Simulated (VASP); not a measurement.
# Ta2N (P-3m1) in VASP: a series of runs

Ta2N is run at these levels: PBEsol; tasks: single point.

Everything below comes from runs of VASP 6.6.1. Logs are shortened: lines on timing, memory, paths and dates and some standing lists are left out, and cuts for length are marked.

### Step 1. The cell of the first run

It takes space group P-3m1 (No. 164, trigonal). The conventional cell has a = 3.172 Å, b = 3.172 Å, c = 4.542 Å, α = 90.00°, β = 90.00°, γ = 120.00°. Within 3.0 Å of Ta (site symmetry 3m) lie 3 N at 2.16 Å and 6 Ta at 2.89 to 2.94 Å. N (site symmetry -3m) has 6 Ta at 2.16 Å within 2.9 Å.

### Step 2. Single point, PBEsol (13.20 Å³/atom)

Contents of INCAR:

```
SYSTEM = Ta2N
ALGO = Normal ; EDIFF = 1E-6
ENCUT = 520 ; GGA = PS
ISIF = 2 ; ISMEAR = 0
LASPH = .True. ; LCHARG = .False.
LREAL = .False. ; LWAVE = .False.
NBANDS = 20 ; NELM = 60
PREC = Accurate ; SIGMA = 0.15
```

Contents of KPOINTS:

```
k-points
0
Gamma
  18 18 10
  0 0 0
```

Contents of POSCAR:

```
Ta2N
1.0
    3.1724638413      0.0000000000      0.0000000000
   -1.5862319206      2.7474342791      0.0000000000
    0.0000000000      0.0000000000      4.5416992352
Ta N
2 1
Direct
    0.6666666667      0.3333333333      0.7463700642
    0.3333333333      0.6666666667      0.2536299358
    0.0000000000      0.0000000000      0.0000000000
```

Potentials or basis: VASP PAW PBE potentials, release 64 (Ta_pv, N).

Command:

```bash
$ cat potpaw_PBE.64/Ta_pv/POTCAR potpaw_PBE.64/N/POTCAR > POTCAR
$ mpirun -np 1 vasp_std > vasp.out
```

OUTCAR:

```text
SYSTEM = Ta2N
   EDIFF = 1E-6
   ENCUT = 520
   GGA = PS
   ISIF = 2
   ISMEAR = 0
   LASPH = .True.
   LREAL = .False.
   NELM = 60
   PREC = Accurate

 ion  position               nearest neighbor table
   1  0.667  0.333  0.746-   3 2.16   3 2.16   3 2.16   2 2.89   2 2.89   2 2.89   2 2.94   2 2.94
                             2 2.94
   2  0.333  0.667  0.254-   3 2.16   3 2.16   3 2.16   1 2.89   1 2.89   1 2.89   1 2.94   1 2.94
                             1 2.94
   3  0.000  0.000  0.000-   1 2.16   2 2.16   2 2.16   1 2.16   1 2.16   2 2.16

  LATTYP: Found a hexagonal cell.
 ALAT       =     3.1724638413
 C/A-ratio  =     1.4316000000

  Lattice vectors:

 A1 = (   3.1724638413,   0.0000000000,   0.0000000000)
 A2 = (  -1.5862319206,   2.7474342791,   0.0000000000)
 A3 = (   0.0000000000,   0.0000000000,   4.5416992352)

Analysis of symmetry for initial positions (statically):
=====================================================================
 Subroutine PRICEL returns:
 Original cell was already a primitive cell.

 Routine SETGRP: Setting up the symmetry group for a
 hexagonal supercell.

 Subroutine GETGRP returns: Found 12 space group operations
 (whereof 12 operations were pure point group operations)
 out of a pool of 24 trial point group operations.

The static configuration has the point symmetry D_3d.

Analysis of symmetry for dynamics (positions and initial velocities):
=====================================================================
 Subroutine PRICEL returns:
 Original cell was already a primitive cell.

 Routine SETGRP: Setting up the symmetry group for a
 hexagonal supercell.

 Subroutine GETGRP returns: Found 12 space group operations
 (whereof 12 operations were pure point group operations)
 out of a pool of 24 trial point group operations.

The dynamic configuration has the point symmetry D_3d.

 Subroutine INISYM returns: Found 12 space group operations
 (whereof 12 operations are pure point group operations),
 and found     1 'primitive' translations

----------------------------------------------------------------------------------------

                                     Primitive cell

  volume of cell :      39.5861

  direct lattice vectors                    reciprocal lattice vectors
     3.172463841  0.000000000  0.000000000     0.315212418  0.181987975  0.000000000
    -1.586231921  2.747434279  0.000000000     0.000000000  0.363975949  0.000000000
     0.000000000  0.000000000  4.541699235     0.000000000  0.000000000  0.220181907

  length of vectors
     3.172463841  3.172463841  4.541699235     0.363975949  0.363975949  0.220181907

  position of ions in fractional coordinates (direct lattice)
     0.666666667  0.333333333  0.746370064
     0.333333333  0.666666667  0.253629936
     0.000000000  0.000000000  0.000000000

  ion indices of the primitive-cell ions
   primitive index   ion index
                 1           1
                 2           2
                 3           3

----------------------------------------------------------------------------------------

 KPOINTS: k-points

Automatic generation of k-mesh.
 Grid dimensions read from file:
 generate k-points for:   18   18   10

 Generating k-lattice:

  Cartesian coordinates                     Fractional coordinates (reciprocal lattice)
     0.017511801  0.010110443  0.000000000     0.055555556  0.000000000  0.000000000
     0.000000000  0.020220886  0.000000000     0.000000000  0.055555556  0.000000000
     0.000000000  0.000000000  0.022018191     0.000000000  0.000000000  0.100000000

  Length of vectors
     0.020220886  0.020220886  0.022018191

  Shift w.r.t. Gamma in fractional coordinates (k-lattice)
     0.000000000  0.000000000  0.000000000

 Subroutine IBZKPT returns following result:
 ===========================================

 Found    330 irreducible k-points:

 Following reciprocal coordinates:
            Coordinates               Weight
  0.000000  0.000000  0.000000      1.000000
  0.055556 -0.000000  0.000000      6.000000
  0.111111 -0.000000  0.000000      6.000000
  0.166667 -0.000000  0.000000      6.000000
  0.222222 -0.000000  0.000000      6.000000
  0.277778  0.000000  0.000000      6.000000
[... 16 lines left out ...]
  0.333333  0.111111  0.000000     12.000000
  0.388889  0.111111  0.000000     12.000000
 [... further k-points ...]
   k-points           NKPTS =    330   k-points in BZ     NKDIM =    330   number of bands    NBANDS=     20
   number of dos      NEDOS =    301   number of ions     NIONS =      3
   total plane-waves  NPLWV =  20736
   dimension x,y,z NGX =    24 NGY =   24 NGZ =   36
   dimension x,y,z NGXF=    48 NGYF=   48 NGZF=   72
   ions per type =               2   1
   NGX,Y,Z   is equivalent  to a cutoff of  12.58, 12.58, 13.18 a.u.
   NGXF,Y,Z  is equivalent  to a cutoff of  25.15, 25.15, 26.36 a.u.
 SYSTEM =  Ta2N
[... 39 lines left out ...]
   LRPA    =     F    only Hartree local field effects (RPA)
 non-spin polarized calculation
 Gauss-broadening in eV      SIGMA  =   0.15
  energy-cutoff  :      520.00
  volume of cell :       39.59
 maximum number of plane-waves:      1084
   NGX = 11   NGY = 11   NGZ = 17

 number of electron      27.0000001 magnetization

 Free energy of the ion-electron system (eV)
  ---------------------------------------------------
  ext. energy  EPLUGINS =         0.00000000
  ---------------------------------------------------
  free energy    TOTEN  =       -36.33809941 eV

  energy without entropy =      -36.32701101  energy(sigma->0) =      -36.33255521

 E-fermi :   7.4978     XC(G=0): -13.1362

 val. band max:        7.4967390376   @ k =   0.0556  -0.0000   0.1000
 cond. band min:       7.4996482267   @ k =   0.2222   0.0556   0.4000
 fundamental gap:      0.0029091891
 Fermi energy:         7.4978035953

 k-point     1 :       0.0000    0.0000    0.0000
  band No.  band energies     occupation
      1     -28.0554      2.00000
      2     -27.3325      2.00000
      3     -27.3325      2.00000
      4     -27.1167      2.00000
      5     -27.1167      2.00000
      6     -26.8207      2.00000
[... 12 lines left out ...]
     19       8.8304      0.00000
     20      13.1962      0.00000

 k-point     2 :       0.0556   -0.0000    0.0000
  band No.  band energies     occupation
      1     -28.0451      2.00000
      2     -27.3482      2.00000
      3     -27.3398      2.00000
      4     -27.1334      2.00000
      5     -27.1164      2.00000
      6     -26.8269      2.00000
[... 12 lines left out ...]
     19       9.0448      0.00000
     20      13.2066      0.00000

 k-point     3 :       0.1111   -0.0000    0.0000
  band No.  band energies     occupation
      1     -28.0147      2.00000
      2     -27.3940      2.00000
      3     -27.3603      2.00000
      4     -27.1805      2.00000
      5     -27.1163      2.00000
      6     -26.8453      2.00000
[... 12 lines left out ...]
     19       9.7160      0.00000
     20      13.1307      0.00000

 k-point     4 :       0.1667   -0.0000    0.0000
  band No.  band energies     occupation
      1     -27.9659      2.00000
      2     -27.4652      2.00000
      3     -27.3900      2.00000
      4     -27.2498      2.00000
      5     -27.1176      2.00000
      6     -26.8759      2.00000
[... 12 lines left out ...]
     19      10.6812      0.00000
     20      12.8851      0.00000

 k-point     5 :       0.2222   -0.0000    0.0000
  band No.  band energies     occupation
      1     -27.9020      2.00000
      2     -27.5537      2.00000
      3     -27.4244      2.00000
      4     -27.3304      2.00000
      5     -27.1211      2.00000
      6     -26.9179      2.00000
[... 12 lines left out ...]
     19      11.5984      0.00000
     20      12.6143      0.00000
[... 353 lines left out ...]
      6     -26.9878      2.00000
[... 12 lines left out ...]
     19      12.2715      0.00000
     20      12.7608      0.00000

 k-point    22 :       0.2778    0.1111    0.0000
  band No.  band energies     occupation
      1     -27.7637      2.00000
      2     -27.6926      2.00000
      3     -27.5730      2.00000
      4     -27.4246      2.00000
      5     -27.1699      2.00000
      6     -27.0477      2.00000
[... 12 lines left out ...]
     19      12.3806      0.00000
     20      12.8318      0.00000

 k-point    23 :       0.3333    0.1111    0.0000
  band No.  band energies     occupation
      1     -27.8195      2.00000
      2     -27.6303      2.00000
      3     -27.5866      2.00000
      4     -27.4818      2.00000
      5     -27.1784      2.00000
      6     -27.1104      2.00000
[... 12 lines left out ...]
     19      12.2900      0.00000
     20      12.7234      0.00000

 k-point    24 :       0.3889    0.1111    0.0000
  band No.  band energies     occupation
      1     -27.8644      2.00000
      2     -27.5898      2.00000
      3     -27.5632      2.00000
      4     -27.5285      2.00000
      5     -27.1840      2.00000
      6     -27.1646      2.00000
[... 12 lines left out ...]
     19      12.0961      0.00000
     20      12.8359      0.00000

 [... further k-points ...]
[... 5 lines left out ...]
  --------------------------------------------------------------------------------------
  -------------------------------------------------------------------------------------
  Total       -1.4798307     -1.4798307      4.1590730     -0.0000000      0.0000000     -0.0000000
  in kB      -59.8935761    -59.8935761    168.3312534     -0.0000000      0.0000000     -0.0000000
  external PRESSURE =      16.1813671 kB  Pullay stress =       0.0000000 kB

 VOLUME and BASIS-vectors are now :
 -----------------------------------------------------------------------------
  energy-cutoff  :      520.00
  volume of cell :       39.59
      direct lattice vectors                 reciprocal lattice vectors
     3.172463841  0.000000000  0.000000000     0.315212418  0.181987975  0.000000000
    -1.586231921  2.747434279  0.000000000     0.000000000  0.363975949  0.000000000
     0.000000000  0.000000000  4.541699235     0.000000000  0.000000000  0.220181907

 POSITION                                       TOTAL-FORCE (eV/Angst)
 -----------------------------------------------------------------------------------
      1.58623      0.91581      3.38979         0.000000     -0.000000      0.598507
     -0.00000      1.83162      1.15191        -0.000000      0.000000     -0.598507
      0.00000      0.00000      0.00000         0.000000      0.000000      0.000000
 -----------------------------------------------------------------------------------
    total drift:                                0.000000     -0.000000      0.000000

  FREE ENERGIE OF THE ION-ELECTRON SYSTEM (eV)
  ---------------------------------------------------
  free  energy   TOTEN  =       -36.3380994121 eV

  energy  without entropy=      -36.3270110074  energy(sigma->0) =      -36.33255521
```

It took 68 s on 1 thread of Intel Xeon 6975P-C (Granite Rapids), shared host; peak memory 0.34 GiB.

What came out:

```yaml
Free_energy: -36.3381 eV
Pressure: 1.6 GPa
Largest_force: 0.599 eV/Å
Band_gap_on_the_k_mesh: zero (an odd number of electrons rules out a gap without spin polarisation)
```

Forces in eV/Å, atoms in the order of the input:
```
Ta   0.000  0.000  0.599
Ta   0.000  0.000 -0.599
N    0.000  0.000  0.000
```

Levels at points of the mesh, in eV from the Fermi level:
```tsv
k point	band 11	band 12	band 13	band 14	band 15	band 16
(0.00, 0.00, 0.00)	-4.62	-0.25	-0.25	-0.14	-0.14	0.23
(0.50, 0.00, 0.00)	-4.60	-2.73	-1.37	1.34	2.90	3.72
(0.00, 0.00, 0.50)	-2.16	-2.07	-1.52	-1.52	1.92	2.31
(0.50, 0.00, 0.50)	-2.98	-2.13	-2.04	0.34	0.54	2.77
```

Caveat: the stress differs along the axes, from -6 to 17 GPa; the PAW data sets were made with another functional, which shifts forces and pressure a little; spin-orbit coupling is left out, which moves the levels of the heavy elements.

[end of part 1 of 2]
